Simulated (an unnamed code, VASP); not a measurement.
# Sn in VASP and in the unnamed code

The input POSCAR:

```
Sn
1.0
    0.0000000000      3.2844597792      3.3028527539
    3.2844597792      0.0000000000      3.3028527539
    3.2844597792      3.2844597792      0.0000000000
Sn
2
Direct
    0.0000000000      0.0000000000      0.0000000000
    0.2500000000      0.2500000000      0.2500000000
```

INCAR.step1

```
SYSTEM = Sn
PREC     = Accurate       ! precision mode
ENCUT    = 520            ! plane-wave cutoff, eV
EDIFF    = 1E-5           ! SCF threshold, eV
ISMEAR   = -1             ! smearing method
SIGMA    = 0.02           ! smearing width, eV
LREAL    = .False.        ! projectors in reciprocal space
LASPH    = .True.         ! aspherical terms in the spheres
NELM     = 80             ! most SCF steps
ALGO     = Normal         ! electronic algorithm
ISIF     = 2              ! what is computed and relaxed
LWAVE    = .True.         ! write WAVECAR
LCHARG   = .False.        ! write CHGCAR
GGA      = PE             ! functional
NBANDS   = 21             ! bands
```

File INCAR.step2:

```
SYSTEM = Sn
PREC     = Accurate       ! precision mode
ENCUT    = 520            ! plane-wave cutoff, eV
EDIFF    = 1E-6           ! SCF threshold, eV
ISMEAR   = -1             ! smearing method
SIGMA    = 0.02           ! smearing width, eV
LREAL    = .False.        ! projectors in reciprocal space
LASPH    = .True.         ! aspherical terms in the spheres
NELM     = 80             ! most SCF steps
ALGO     = Normal         ! electronic algorithm
ISIF     = 2              ! what is computed and relaxed
LWAVE    = .False.        ! write WAVECAR
LCHARG   = .False.        ! write CHGCAR
GGA      = PE             ! functional
LHFCALC  = .True.         ! exact exchange
HFSCREEN = 0.2079         ! screening, 1/A
PRECFOCK = Normal       
ISTART   = 1            
NBANDS   = 21             ! bands
```

The input KPOINTS:

```
regular mesh
0
Gamma
  4 4 4
  0 0 0
```

Input for the unnamed code:

```yaml
crystal:
  lattice:
    - [0.0, 3.2844597792, 3.3028527539]
    - [3.2844597792, 0.0, 3.3028527539]
    - [3.2844597792, 3.2844597792, 0.0]
  atoms:
    - { symbol: Sn, position: [0.0, 0.0, 0.0] }
    - { symbol: Sn, position: [0.25, 0.25, 0.25] }
kpoints:
  mp_grid: { grid: [4, 4, 4] }
  band_path:
    path:
      - [0.0, 0.0, 0.0]
      - [0.5, 0.0, 0.5]
      - [0.625, 0.25, 0.625]
      - [0.375, 0.375, 0.75]
      - [0.5, 0.5, 0.5]
      - [0.5, 0.25, 0.75]
    npoints: 1
hamiltonian:
  xc: hse06
scf:
  occupations: { method: fermi_dirac, width: 0.02 }
  n_extra_bands: 4
output:
  forces: true
  stress: true
  eigenvalues: true
```

Change from the starting cell: uniaxial_z strain +0.6%.

Alike in both runs: task single point; functional HSE06; k mesh 4 × 4 × 4; occupations fermi-dirac, width 0.02 eV; no spin polarisation.

|  | VASP | unnamed code |
| --- | --- | --- |
| version | VASP 6.6.1 | unnamed code |
| potentials or method | VASP PAW PBE potentials, release 64 (Sn_d) | plane waves, PAW |
| plane-wave cutoff (eV) | 520 | 420 |
| valence electrons in the cell | 28 | 28 |

|  | VASP | unnamed code | unnamed code less VASP |
| --- | --- | --- | --- |
| pressure (GPa) | -0.1 | 0.0 | +0.05 |

With one functional, cell and mesh, what is left measures potentials, basis and numerics. The unnamed code's warnings: filled band counts differ across k points, stress exchange threshold loose, stress scf threshold loose.

The k mesh is coarse, so the values compare programs but aren't converged.
